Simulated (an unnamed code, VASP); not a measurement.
**Two plane-wave programs on LaMnIn**

The input INCAR:

```
ALGO     = Normal         # electronic algorithm
EDIFF    = 1E-6           # SCF threshold, eV
ENCUT    = 680            # plane-wave cutoff, eV
GGA      = PE             # functional
GGA_COMPAT= F            
ISIF     = 2              # what is computed and relaxed
ISMEAR   = -1             # smearing method
ISPIN    = 2              # spin polarisation
LASPH    = T              # aspherical terms in the spheres
LCHARG   = F              # write CHGCAR
LMAXMIX  = 6              # l up to which the mixer works
LORBIT   = 11             # projections on sites
LREAL    = F              # projectors in reciprocal space
LWAVE    = F              # write WAVECAR
MAGMOM   = 0 0 5          # initial moments
NBANDS   = 30             # bands
NELM     = 200            # most SCF steps
NUPDOWN  = 5.0            # fixed moment
PREC     = Accurate       # precision mode
SIGMA    = 0.05           # smearing width, eV
```

File KPOINTS:

```
k-points
0
Gamma
  6 6 6
```

Contents of POSCAR:

```
LaMnIn
1.0
    4.5933407550      0.0000000000      0.0000000000
   -2.2966703775      3.9779497821      0.0000000000
    0.0000000000      0.0000000000      4.0965590000
La In Mn
1 1 1
Direct
    0.0000000000      0.0000000000      0.0000000000
    0.3333333333      0.6666666667      0.5000000000
    0.6666666667      0.3333333333      0.5000000000
```

Contents of input.yaml:

```yaml
crystal:
  lattice:
    - [4.593340755, 0.0, 0.0]
    - [-2.2966703775, 3.9779497821, 0.0]
    - [0.0, 0.0, 4.096559]
  atoms:
    - { symbol: La, position: [0.0, 0.0, 0.0] }
    - { symbol: In, position: [0.3333333333, 0.6666666667, 0.5] }
    - { symbol: Mn, position: [0.6666666667, 0.3333333333, 0.5], spin: 5.0 }
hamiltonian:
  xc: pbe
  pseudopotentials: { kind: paw }
magnetization:
  spin_polarized: true
  initial_magnetization: 5.0
  spin_locking: { lock_magnetization: hard }
kpoints:
  mp_grid: { grid: [6, 6, 6] }
scf:
  occupations: { method: fermi_dirac, width: 0.05 }
  lower_state_search: "off"
output:
  forces: true
  stress: true
  eigenvalues: true
```

Alike in both runs: task single point; functional PBE; k mesh 6 × 6 × 6; occupations fermi-dirac, width 0.05 eV; collinear spin; fixed moment 5 μB.

|  | VASP | unnamed code |
| --- | --- | --- |
| version | VASP 6.6.1 | unnamed code |
| potentials or method | VASP PAW PBE potentials, release 64 (La, In_d, Mn_sv) | unnamed-code PAW |
| plane-wave cutoff (eV) | 680 | 420 |
| valence electrons in the cell | 39 | 39 |

|  | VASP | unnamed code | unnamed code less VASP |
| --- | --- | --- | --- |
| pressure (GPa) | 7.0 | 7.1 | +0.14 |
| traceless stress, the component that is largest in VASP (GPa) | -4.03 | -4.07 | -0.033 |
| net moment per atom (μB) | 1.67 | 1.67 | 0.000 |
| size of the moment on the site where the two differ most (μB) | 3.67 | 3.89 | +0.221 |

Site moments also hang on the region over which each program counts them.

Spin-orbit coupling is off throughout.

Run times:

- unnamed code: 8.5 s of wall time on 2 threads of an Arm Neoverse V1, started by `dft run input.yaml --threads 2 --pin off --max-ram 5632MiB --backend cpu --events-out ev --progress --plain --runs-dir out`.

Each run was timed once on a shared host, so it is rough. A time includes anything else that the run computed. The unnamed code was a development build. These times show the scale of the cost.
